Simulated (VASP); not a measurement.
Runs of VASP 6.6.1 on MoS2. The structure is that of space group C2/m (No. 12), or close to it. The cells are those of the table. 

| cell | gap on the mesh (eV) | pressure (GPa) | largest force (eV/Å) |
| --- | --- | --- | --- |
| a = 3.134, b = 3.134, c = 21.186 Å, angles 84.7, 84.7, 60.0°, 9 atoms | none | 0.0 | 0.07 |
| a = 3.134, b = 3.134, c = 19.220 Å, angles 77.0, 77.0, 60.0°, 9 atoms | none | (a) | 0.12 |
| a = 3.134, b = 3.134, c = 21.545 Å, angles 79.5, 79.5, 60.0°, 9 atoms | none | 0.0 | 0.07 |
| a = 3.134, b = 3.134, c = 21.645 Å, angles 78.5, 78.5, 60.0°, 9 atoms | none | 0.0 | 0.07 |
| a = 3.134, b = 3.134, c = 18.216 Å, angles 86.3, 86.3, 60.0°, 9 atoms | none | 0.2 | 0.25 |
| a = 3.134, b = 3.134, c = 18.833 Å, angles 81.6, 81.6, 60.0°, 9 atoms | none | -0.2 | 0.09 |

Alike in all rows: task single point; level PBE+D3(BJ); potentials or basis VASP PAW PBE potentials, release 64 (Mo_sv, S); no spin polarisation; k mesh 14 × 14 × 3; cutoff (eV) 520; smearing gaussian 0.15 eV.

Question: Fill in the values left out.

Answer: (a) -0.3.

A k mesh can miss the band edges, and the runs leave out spin-orbit coupling on Mo.

A gap of «none» marks levels without a gap at the run's occupations.

Cost: 6 timed runs behind this (PBE+D3(BJ) single point; inputs of 9 atoms) took 12 to 45 min of wall time each (median 37 min), on one MPI rank of Intel Xeon 6975P-C (Granite Rapids) or virtual AMD Turin. Launch command: `mpirun -np 1 vasp_std > vasp.out`. The hosts were shared with other jobs, which can slow a run.
